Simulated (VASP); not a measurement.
Wanted: the native input for a VASP 6.6.1 run.

```
Task                   : single point
Functional             : PBE
Potentials or basis    : VASP PAW PBE potentials, release 64 (Hg, C, S, N)
Cutoff                 : 520 eV
k mesh                 : 8 × 8 × 4
Occupations            : gaussian, width 0.01 eV
Spin                   : non-collinear spin, zero start, spin-orbit coupling
Starting moments       : [[0.0, 0.0, 0.0], [0.0, 0.0, 0.0], [0.0, 0.0, 0.0], [0.0, 0.0, 0.0], [0.0, 0.0, 0.0], [0.0, 0.0, 0.0], [0.0, 0.0, 0.0]] μB
Dipole correction      : no
Further INCAR settings : ALGO = Normal; EDIFF = 1e-06; NBANDS = 59
```

The structure of HgC2S2N2 lies in POSCAR:

```
HgC2S2N2
1.0
    5.3651968514     -1.9730271379      0.0625670135
    5.3651968514      1.9730271379      0.0625670135
   -0.5104669066      0.0000000000      6.3146240580
Hg C S N
1 2 2 2
Direct
    0.0000000000      0.0000000000      0.0000000000
    0.2647301866      0.2647301866      0.2226559384
    0.7352698134      0.7352698134      0.7773440616
    0.1295125221      0.1295125221      0.3309484832
    0.8704874779      0.8704874779      0.6690515168
    0.3623912697      0.3623912697      0.1508429785
    0.6376087303      0.6376087303      0.8491570215
```

The input as run:

INCAR

```
SYSTEM = HgC2S2N2
PREC = Accurate
ENCUT = 520
EDIFF = 1E-6
ISMEAR = 0
SIGMA = 0.01
LREAL = .False.
LASPH = .True.
NELM = 150
ALGO = Normal
ISIF = 2
LWAVE = .False.
LCHARG = .True.
MAGMOM = 0 0 0 0 0 0 0 0 0 0 0 0 0 0 0 0 0 0 0 0 0
LORBIT = 11
LSORBIT = .True.
GGA_COMPAT = .False.
LORBMOM = .True.
GGA = PE
LVHAR = .True.
NBANDS = 59
KPAR = 4
```

KPOINTS

```
Automatic mesh
0
Gamma
  8 8 4
  0 0 0
```

Potentials or basis: VASP PAW PBE potentials, release 64 (Hg, C, S, N).

Run with:

```console
$ cat potpaw_PBE.64/Hg/POTCAR potpaw_PBE.64/C/POTCAR potpaw_PBE.64/S/POTCAR potpaw_PBE.64/N/POTCAR > POTCAR
$ mpirun -np 4 vasp_ncl > vasp.out
```

Results of the run:

```
Pressure                                              : 3.3 GPa
Largest force                                         : 1.069 eV/Å
Net moment                                            : 0.00 μB per cell
Valence electrons inside the program's atomic spheres : Hg 10.42; C 2.67; S 3.73; N 3.85
```

Caveat: the cell stands under pressure; forces of over 1 eV/Å act on the atoms, so gaps and moduli don't describe the material at rest.

It took 8.7 min on 4 MPI ranks on Intel(R) Xeon(R) Platinum 8375C CPU @ 2.90GHz (Ice Lake), with other jobs on the host, peak memory 1.4 GiB a rank.
